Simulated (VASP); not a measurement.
## CsTiSi2: relaxation of cell and atoms with PBE

The system is CsTiSi2.

```
Cs Ti Si
1.0
     3.43722    0.00000    0.00000
     0.00000    3.43722    0.00000
     0.00000    0.00000    8.86076
Cs Ti Si
1 1 2
Direct
  0.00000 0.00000 0.95832
  0.50000 0.50000 0.38360
  0.50000 0.50000 0.65084
  0.00000 0.00000 0.50724
```

```json
{
  "Program": "VASP 6.6.1",
  "Task": "relaxation of cell and atoms",
  "Functional": "PBE",
  "Potentials or basis": "VASP PAW PBE potentials, release 64 (Cs_sv, Ti_sv, Si)",
  "Cutoff": "500 eV",
  "k mesh": "6 × 6 × 2",
  "Occupations": "gaussian, width 0.1 eV",
  "Spin": "no spin polarisation",
  "Dipole correction": "no",
  "Further INCAR settings": "ALGO = Normal; EDIFF = 1e-07; IBRION = 2; EDIFFG = -0.04; NSW = 90; ISIF = 3"
}
```

* Relaxed volume: 25.79 Å³/atom
* Relaxed cell: a = 3.385 Å, b = 3.385 Å, c = 9.004 Å, α = 90.00°, β = 90.00°, γ = 90.00°
* Space group after relaxing (to 0.1 Å): P4mm (No. 99)
* Energy gained by relaxing: 5.7 meV/atom
* Ionic steps: 11
* Pressure after relaxing: 0.0 GPa
* Largest force after relaxing: 0.030 eV/Å
* Band gap on the k mesh: zero (an odd number of electrons rules out a gap without spin polarisation)

Forces on the atoms (eV/Å):
```
Cs   0.000  0.000 -0.028
Ti   0.000  0.000  0.030
Si   0.000  0.000 -0.016
Si   0.000  0.000  0.014
```

Stress tensor (GPa, compression positive):
```
-0.08  0.00  0.00
 0.00 -0.08  0.00
 0.00  0.00  0.02
```

Step by step:
| step | energy change (eV) | largest force (eV/Å) | pressure (GPa) | volume (Å³) |
| --- | --- | --- | --- | --- |
| 1 | 0.0000 | 0.2969 | 0.03 | 104.69 |
| 2 | -0.0078 | 0.2017 | -0.45 | 104.76 |
| 3 | -0.0078 | 0.2291 | -0.50 | 104.76 |
| 4 | -0.0139 | 0.1957 | -0.04 | 103.56 |
| 5 | -0.0154 | 0.2047 | 0.33 | 102.61 |
| 6 | -0.0199 | 0.1244 | 0.20 | 102.72 |
| 7 | -0.0217 | 0.0748 | 0.06 | 102.84 |
| 8 | -0.0217 | 0.0768 | 0.05 | 102.84 |
| 9 | -0.0224 | 0.0593 | 0.02 | 103.00 |
| 10 | -0.0226 | 0.0441 | -0.01 | 103.13 |
| 11 | -0.0229 | 0.0296 | -0.04 | 103.15 |

Final structure:
```xyz
4
Lattice="3.3847 0.0000 0.0000 0.0000 3.3847 0.0000 0.0000 0.0000 9.0035" Properties=species:S:1:pos:R:3 pbc="T T T"
Cs    0.0000    0.0000    8.6148
Ti    1.6924    1.6924    3.4159
Si    1.6924    1.6924    5.8339
Si    0.0000    0.0000    4.6442
```

Levels at points of the mesh, in eV from the Fermi level:
| k point | band 12 | band 13 | band 14 | band 15 | band 16 | band 17 |
| --- | --- | --- | --- | --- | --- | --- |
| (0.00, 0.00, 0.00) | -0.79 | -0.79 | -0.68 | -0.68 | 1.08 | 1.54 |
| (0.50, 0.00, 0.00) | -2.38 | -0.79 | -0.34 | -0.12 | 0.67 | 0.87 |
| (0.50, 0.50, 0.00) | -4.74 | -1.40 | -1.28 | 0.25 | 0.32 | 0.32 |
| (0.00, 0.00, 0.50) | -0.89 | -0.79 | -0.79 | -0.68 | 0.74 | 1.52 |
| (0.50, 0.00, 0.50) | -2.56 | -0.89 | -0.12 | 0.00 | 0.27 | 0.66 |
| (0.50, 0.50, 0.50) | -4.74 | -1.59 | -1.37 | 0.12 | 0.12 | 0.91 |

It took 4.9 min on 1 thread of Intel Xeon 8481C, with other jobs on the host, peak memory 0.25 GiB.

Caveat: spin-orbit coupling is left out, which moves the levels of the heavy elements; an odd number of electrons without spin polarisation forces a metal; a magnetic or distorted state may lie lower.
